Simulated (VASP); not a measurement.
# Sr2ZnB6W (Fm-3m) in VASP: further runs

Aim: see how the results for Sr2ZnB6W move with the level of theory and the settings. Levels: PBE+D4, PBE. Tasks: single point.

Everything below comes from runs of VASP 6.6.1. Logs are shortened: lines on timing, memory, paths and dates and some standing lists are left out, and cuts for length are marked.

## 1. The cell of the first run

The structure is cubic, space group Fm-3m (No. 225). The conventional cell has a = 7.947 Å, b = 7.947 Å, c = 7.947 Å, α = 90.00°, β = 90.00°, γ = 90.00°. Zn (site symmetry m-3m) has 6 B at 1.79 Å within 2.4 Å. W (site symmetry m-3m) has 6 B at 2.19 Å within 2.9 Å. Within 2.4 Å of B (site symmetry 4mm) lie 1 Zn at 1.79 Å and 1 W at 2.19 Å. Sr (site symmetry -43m) has 12 B at 2.82 Å and 4 Zn at 3.44 Å and 4 W at 3.44 Å within 3.7 Å.

## 2. Single point, PBE+D4

INCAR reads:

```
SYSTEM = Sr2ZnB6W
ALGO     = Normal         ! electronic algorithm
EDIFF    = 1E-6           ! SCF threshold, eV
ENCUT    = 500            ! plane-wave cutoff, eV
GGA      = PE             ! functional
GGA_COMPAT= .False.      
ISIF     = 2              ! what is computed and relaxed
ISMEAR   = -1             ! smearing method
IVDW     = 13             ! dispersion correction
LASPH    = .True.         ! aspherical terms in the spheres
LCHARG   = .False.        ! write CHGCAR
LREAL    = .False.        ! projectors in reciprocal space
LWAVE    = .False.        ! write WAVECAR
NBANDS   = 43             ! bands
NELM     = 120            ! most SCF steps
PREC     = Accurate       ! precision mode
SIGMA    = 0.1            ! smearing width, eV
```

KPOINTS reads:

```
k-points
0
Gamma
  6 6 6
  0 0 0
```

POSCAR reads:

```
Sr2ZnB6W
1.0
    0.0000000000      3.9733320000      3.9733320000
    3.9733320000      0.0000000000      3.9733320000
    3.9733320000      3.9733320000      0.0000000000
Zn W B Sr
1 1 6 2
Direct
    0.5000000000      0.5000000000      0.5000000000
    0.0000000000      0.0000000000      0.0000000000
    0.7250000000      0.2750000000      0.2750000000
    0.2750000000      0.7250000000      0.2750000000
    0.2750000000      0.7250000000      0.7250000000
    0.7250000000      0.2750000000      0.7250000000
    0.2750000000      0.2750000000      0.7250000000
    0.7250000000      0.7250000000      0.2750000000
    0.2500000000      0.2500000000      0.2500000000
    0.7500000000      0.7500000000      0.7500000000
```

Potentials or basis: VASP PAW PBE potentials, release 64 (Zn, W_sv, B, Sr_sv).

Run with:

```console
$ cat potpaw_PBE.64/Zn/POTCAR potpaw_PBE.64/W_sv/POTCAR potpaw_PBE.64/B/POTCAR potpaw_PBE.64/Sr_sv/POTCAR > POTCAR
$ mpirun -np 1 vasp_std > vasp.out
```

OUTCAR:

```text
SYSTEM = Sr2ZnB6W
   EDIFF = 1E-6
   ENCUT = 500
   GGA = PE
   ISIF = 2
   ISMEAR = -1
   IVDW = 13
   LASPH = .True.
   LREAL = .False.
   NELM = 120
   PREC = Accurate

 ion  position               nearest neighbor table
   1  0.500  0.500  0.500-   3 1.79   4 1.79   5 1.79   6 1.79   7 1.79   8 1.79   9 3.44  10 3.44
                             9 3.44   9 3.44   9 3.44  10 3.44  10 3.44  10 3.44
   2  0.000  0.000  0.000-   3 2.19   4 2.19   5 2.19   6 2.19   7 2.19   8 2.19   9 3.44  10 3.44
                            10 3.44  10 3.44  10 3.44   9 3.44   9 3.44   9 3.44
   3  0.725  0.275  0.275-   1 1.79   2 2.19   9 2.82   9 2.82  10 2.82  10 2.82
   4  0.275  0.725  0.275-   1 1.79   2 2.19   9 2.82   9 2.82  10 2.82  10 2.82
   5  0.275  0.725  0.725-   1 1.79   2 2.19   9 2.82   9 2.82  10 2.82  10 2.82
   6  0.725  0.275  0.725-   1 1.79   2 2.19   9 2.82   9 2.82  10 2.82  10 2.82
   7  0.275  0.275  0.725-   1 1.79   2 2.19   9 2.82   9 2.82  10 2.82  10 2.82
   8  0.725  0.725  0.275-   1 1.79   2 2.19   9 2.82   9 2.82  10 2.82  10 2.82
   9  0.250  0.250  0.250-   3 2.82   4 2.82   5 2.82   6 2.82   4 2.82   5 2.82   3 2.82   6 2.82
                             8 2.82   7 2.82   7 2.82   8 2.82   1 3.44   2 3.44   2 3.44   2 3.44
  10  0.750  0.750  0.750-   4 2.82   5 2.82   3 2.82   6 2.82   3 2.82   4 2.82   5 2.82   6 2.82
                             8 2.82   7 2.82   7 2.82   8 2.82   2 3.44   1 3.44   1 3.44   1 3.44

  LATTYP: Found a face centered cubic cell.
 ALAT       =     7.9466640000

  Lattice vectors:

 A1 = (   0.0000000000,   3.9733320000,   3.9733320000)
 A2 = (   3.9733320000,   0.0000000000,   3.9733320000)
 A3 = (   3.9733320000,   3.9733320000,   0.0000000000)

Analysis of symmetry for initial positions (statically):
=====================================================================
 Subroutine PRICEL returns:
 Original cell was already a primitive cell.

 Routine SETGRP: Setting up the symmetry group for a
 face centered cubic supercell.

 Subroutine GETGRP returns: Found 48 space group operations
 (whereof 48 operations were pure point group operations)
 out of a pool of 48 trial point group operations.

The static configuration has the point symmetry O_h .

Analysis of symmetry for dynamics (positions and initial velocities):
=====================================================================
 Subroutine PRICEL returns:
 Original cell was already a primitive cell.

 Routine SETGRP: Setting up the symmetry group for a
 face centered cubic supercell.

 Subroutine GETGRP returns: Found 48 space group operations
 (whereof 48 operations were pure point group operations)
 out of a pool of 48 trial point group operations.

The dynamic configuration has the point symmetry O_h .

 Subroutine INISYM returns: Found 48 space group operations
 (whereof 48 operations are pure point group operations),
 and found     1 'primitive' translations

----------------------------------------------------------------------------------------

                                     Primitive cell

  volume of cell :     125.4569

  direct lattice vectors                    reciprocal lattice vectors
     0.000000000  3.973332000  3.973332000    -0.125838968  0.125838968  0.125838968
     3.973332000  0.000000000  3.973332000     0.125838968 -0.125838968  0.125838968
     3.973332000  3.973332000  0.000000000     0.125838968  0.125838968 -0.125838968

  length of vectors
     5.619140002  5.619140002  5.619140002     0.217959487  0.217959487  0.217959487

  position of ions in fractional coordinates (direct lattice)
     0.500000000  0.500000000  0.500000000
     0.000000000  0.000000000  0.000000000
     0.725000000  0.275000000  0.275000000
     0.275000000  0.725000000  0.275000000
     0.275000000  0.725000000  0.725000000
     0.725000000  0.275000000  0.725000000
     0.275000000  0.275000000  0.725000000
     0.725000000  0.725000000  0.275000000
     0.250000000  0.250000000  0.250000000
     0.750000000  0.750000000  0.750000000

  ion indices of the primitive-cell ions
   primitive index   ion index
                 1           1
                 2           2
                 3           3
                 4           4
                 5           5
                 6           6
                 7           7
                 8           8
                 9           9
                10          10

----------------------------------------------------------------------------------------

 KPOINTS: k-points

Automatic generation of k-mesh.
 Grid dimensions read from file:
 generate k-points for:    6    6    6

 Generating k-lattice:

  Cartesian coordinates                     Fractional coordinates (reciprocal lattice)
    -0.020973161  0.020973161  0.020973161     0.166666667  0.000000000  0.000000000
     0.020973161 -0.020973161  0.020973161     0.000000000  0.166666667  0.000000000
     0.020973161  0.020973161 -0.020973161     0.000000000  0.000000000  0.166666667

  Length of vectors
     0.036326581  0.036326581  0.036326581

  Shift w.r.t. Gamma in fractional coordinates (k-lattice)
     0.000000000  0.000000000  0.000000000

 Subroutine IBZKPT returns following result:
 ===========================================

 Found     16 irreducible k-points:

 Following reciprocal coordinates:
            Coordinates               Weight
  0.000000  0.000000  0.000000      1.000000
  0.166667  0.000000  0.000000      8.000000
  0.333333  0.000000  0.000000      8.000000
  0.500000  0.000000  0.000000      4.000000
  0.166667  0.166667  0.000000      6.000000
  0.333333  0.166667  0.000000     24.000000
[... 8 lines left out ...]
 -0.333333  0.333333  0.166667     24.000000
 -0.333333  0.500000  0.166667     12.000000
   k-points           NKPTS =     16   k-points in BZ     NKDIM =     16   number of bands    NBANDS=     43
   number of dos      NEDOS =    301   number of ions     NIONS =     10
   total plane-waves  NPLWV =  74088
   dimension x,y,z NGX =    42 NGY =   42 NGZ =   42
   dimension x,y,z NGXF=    84 NGYF=   84 NGZF=   84
   ions per type =               1   1   6   2
   NGX,Y,Z   is equivalent  to a cutoff of  12.43, 12.43, 12.43 a.u.
   NGXF,Y,Z  is equivalent  to a cutoff of  24.85, 24.85, 24.85 a.u.
 SYSTEM =  Sr2ZnB6W
   PREC   = accura    normal or accurate (medium, high low for compatibility)
   ISTART =      0    job   : 0-new  1-cont  2-samecut
   ICHARG =      2    charge: 1-file 2-atom 10-const
   ISPIN  =      1    spin polarized calculation?
   LNONCOLLINEAR =      F non collinear calculations
   LSORBIT =      F    spin-orbit coupling
   LASPH  =      T    aspherical Exc in radial PAW
   ENCUT  =  500.0 eV  36.75 Ry    6.06 a.u.  10.24 10.24 10.24*2*pi/ulx,y,z
   NELM   =    120;   NELMIN=  2; NELMDL= -5     # of ELM steps
   EDIFF  = 0.1E-05   stopping-criterion for ELM
   LREAL  =      F    real-space projection
   EDIFFG = 0.1E-04   stopping-criterion for IOM
   NSW    =      0    number of steps for IOM
   IBRION =     -1    ionic relax: 0-MD 1-quasi-New 2-CG
   NFREE  =      0    steps in history (QN), initial steepest desc. (CG)
   ISIF   =      2    stress and relaxation
   ISYM   =      2    0-nonsym 1-usesym 2-fastsym
   POTIM  = 0.5000    time-step for ionic-motion
   TEBEG  =    0.0;   TEEND  =   0.0 temperature during run
   PSTRESS=    0.0 pullay stress
   NELECT =      64.0000    total number of electrons
   NUPDOWN=      -1.0000    fix difference up-down
   EMIN   =  10.00;   EMAX   =-10.00  energy-range for DOS
   EFERMI =   0.00;   METHOD = LEGACY
   ISMEAR =    -1;   SIGMA  =   0.10  broadening in eV -4-tet -1-fermi 0-gaus
   EFERMI_NEDOS =   21; number of points for ismear=-14 and -15
   IALGO  =     38    algorithm
   IMIX   =      4    mixing-type and parameters
     AMIX     =   0.40;   BMIX     =  1.00
     AMIX_MAG =   1.60;   BMIX_MAG =  1.00
  volume/ion in A,a.u.               =      12.55        84.66
  Fermi-wavevector in a.u.,A,eV,Ry     =   1.308087  2.471926 23.280815  1.711092
  Thomas-Fermi vector in A             =   2.438778
   LORBIT       =      0    0 simple, 1 ext, 2 COOP (PROOUT), +10 PAW based schemes
   GGA     = PE    functional components
   LHFCALC =     F    Hartree Fock is set to
   AEXX    =    0.0000 exact exchange contribution
   IVDW    =    13    specifies the selected vdW correction
   LEPSILON=     F    determine dielectric tensor
   LRPA    =     F    only Hartree local field effects (RPA)
 non-spin polarized calculation
  energy-cutoff  :      500.00
  volume of cell :      125.46
 maximum number of plane-waves:      3218
 NGX is ok and might be reduce to    42

 number of electron      64.0000010 magnetization

 Free energy of the ion-electron system (eV)
  ---------------------------------------------------
  ext. energy  EPLUGINS =         0.00000000
  ---------------------------------------------------
  free energy    TOTEN  =       -46.35124643 eV

  energy without entropy =      -46.26868082  energy(sigma->0) =      -46.30996363

 E-fermi :   5.4948     XC(G=0): -11.3950

 val. band max:        5.4871316877   @ k =  -0.3333   0.3333   0.1667
 cond. band min:       5.5427115390   @ k =  -0.1667   0.1667   0.0000
 fundamental gap:      0.0555798513
 Fermi energy:         5.4948050588

 k-point     1 :       0.0000    0.0000    0.0000
  band No.  band energies     occupation
      1     -68.0428      2.00000
      2     -32.3170      2.00000
      3     -32.3170      2.00000
      4     -32.3170      2.00000
      5     -28.1690      2.00000
      6     -28.1137      2.00000
[... 35 lines left out ...]
     42      10.6793      0.00000
     43      10.6793      0.00000
[... 649 lines left out ...]
      3     -32.3174      2.00000
      4     -32.3172      2.00000
      5     -28.1440      2.00000
      6     -28.1359      2.00000
[... 35 lines left out ...]
     42       9.4851      0.00000
     43      10.3848      0.00000

------------------------ aborting loop because EDIFF is reached ----------------------------------------

  DFT-D4 for vdW energy calculation

  Edisp (eV):   -3.04177

  FORCE on cell =-STRESS in cart. coord.  units (eV):
  Direction    XX          YY          ZZ          XY          YZ          ZX
  --------------------------------------------------------------------------------------
  -------------------------------------------------------------------------------------
  Total      17.79422    17.79422    17.79422     0.00000     0.00000    -0.00000
  in kB     227.24529   227.24529   227.24529     0.00000     0.00000    -0.00000
  external pressure =      227.25 kB  Pullay stress =        0.00 kB

 VOLUME and BASIS-vectors are now :
 -----------------------------------------------------------------------------
  energy-cutoff  :      500.00
  volume of cell :      125.46
      direct lattice vectors                 reciprocal lattice vectors
     0.000000000  3.973332000  3.973332000    -0.125838968  0.125838968  0.125838968
     3.973332000  0.000000000  3.973332000     0.125838968 -0.125838968  0.125838968
     3.973332000  3.973332000  0.000000000     0.125838968  0.125838968 -0.125838968

 POSITION                                       TOTAL-FORCE (eV/Angst)
 -----------------------------------------------------------------------------------
      3.97333      3.97333      3.97333         0.000000      0.000000     -0.000000
      0.00000      0.00000      0.00000         0.000000      0.000000     -0.000000
      2.18533      3.97333      3.97333        -3.444551      0.000000     -0.000000
      3.97333      2.18533      3.97333         0.000000     -3.444551     -0.000000
      5.76133      3.97333      3.97333         3.444551      0.000000     -0.000000
      3.97333      5.76133      3.97333         0.000000      3.444551     -0.000000
      3.97333      3.97333      2.18533         0.000000      0.000000     -3.444551
      3.97333      3.97333      5.76133         0.000000      0.000000      3.444551
      1.98667      1.98667      1.98667         0.000000      0.000000      0.000000
      5.96000      5.96000      5.96000         0.000000      0.000000     -0.000000
 -----------------------------------------------------------------------------------
    total drift:                               -0.000000      0.000000      0.000000

  FREE ENERGIE OF THE ION-ELECTRON SYSTEM (eV)
  ---------------------------------------------------
  free  energy   TOTEN  =       -49.3930147775 eV

  energy  without entropy=      -49.3104491705  energy(sigma->0) =      -49.35173197
```

Wall time 1.9 min (1 thread of Intel Xeon (Emerald Rapids), shared host); peak memory 0.31 GiB.

What came out:

```yaml
Free_energy: -49.3930 eV
Pressure: 22.7 GPa
Largest_force: 3.445 eV/Å
Band_gap_on_the_k_mesh: zero (bands 32 and 33 overlap by 1.88 eV)
Dispersion_energy_per_atom: -0.304 eV
```

Forces in eV/Å, atoms in the order of the input:
```
Zn   0.000  0.000  0.000
W    0.000  0.000  0.000
B   -3.445  0.000  0.000
B    0.000 -3.445  0.000
B    3.445  0.000  0.000
B    0.000  3.445  0.000
B    0.000  0.000 -3.445
B    0.000  0.000  3.445
Sr   0.000  0.000  0.000
Sr   0.000  0.000  0.000
```

Caveat: the cell stands under pressure; spin-orbit coupling is left out, which moves the levels of the heavy elements; forces of over 1 eV/Å act on the atoms, so gaps and moduli don't describe the material at rest.

## 3. Single point, PBE

INCAR reads:

```
PREC = Accurate ; ENCUT = 500
EDIFF = 1E-6 ; ISMEAR = -1
SIGMA = 0.1 ; LREAL = False
LASPH = True ; NELM = 120
ALGO = Normal ; ISIF = 2
LWAVE = False ; LCHARG = False
GGA = PE ; NBANDS = 43
NELECT = 65.0 ; GGA_COMPAT = False
```

KPOINTS reads:

```
regular mesh
0
Gamma
  4 4 4
```

POSCAR is that of step 2.

Potentials or basis: VASP PAW PBE potentials, release 64 (Zn, W_sv, B, Sr_sv).

Run with:

```console
$ cat potpaw_PBE.64/Zn/POTCAR potpaw_PBE.64/W_sv/POTCAR potpaw_PBE.64/B/POTCAR potpaw_PBE.64/Sr_sv/POTCAR > POTCAR
$ mpirun -np 1 vasp_std > vasp.out
```

Wall time 93 s (1 thread of Intel Xeon 8481C, shared host); peak memory 0.28 GiB.

It converged, with:

| Quantity | Value |
| --- | --- |
| Free energy | -40.5934 eV |
| Largest force | 3.285 eV/Å |

Forces on the atoms (eV/Å):
```
Zn   0.000  0.000  0.000
W    0.000  0.000  0.000
B   -3.285  0.000  0.000
B    0.000 -3.285  0.000
B    3.285  0.000  0.000
B    0.000  3.285  0.000
B    0.000  0.000 -3.285
B    0.000  0.000  3.285
Sr   0.000  0.000  0.000
Sr   0.000  0.000  0.000
```

Levels at points of the mesh, in eV from the Fermi level:
```
           k point  band 28  band 29  band 30  band 31  band 32  band 33  band 34  band 35  band 36  band 37
(0.00, 0.00, 0.00)    -2.79    -2.79    -2.79     0.69     0.69     1.27     1.27     1.27     1.46     1.46
(0.50, 0.00, 0.00)    -2.90    -2.90    -2.15    -1.86    -1.86    -1.20     1.80     1.80     1.88     1.88
(0.50, 0.50, 0.00)    -2.52    -2.52    -1.60    -1.56    -0.93    -0.93     1.08     1.08     1.32     1.40
```

Caveat: the cell carries a net charge on a neutralising background, which shifts energy and pressure; the cell is charged against a uniform background, so pressure and absolute levels hang on convention; spin-orbit coupling is left out, which moves the levels of the heavy elements; an odd number of electrons without spin polarisation forces a metal; a magnetic or distorted state may lie lower.

The gap in the log of VASP goes by the Fermi energy; the results here count the filled bands.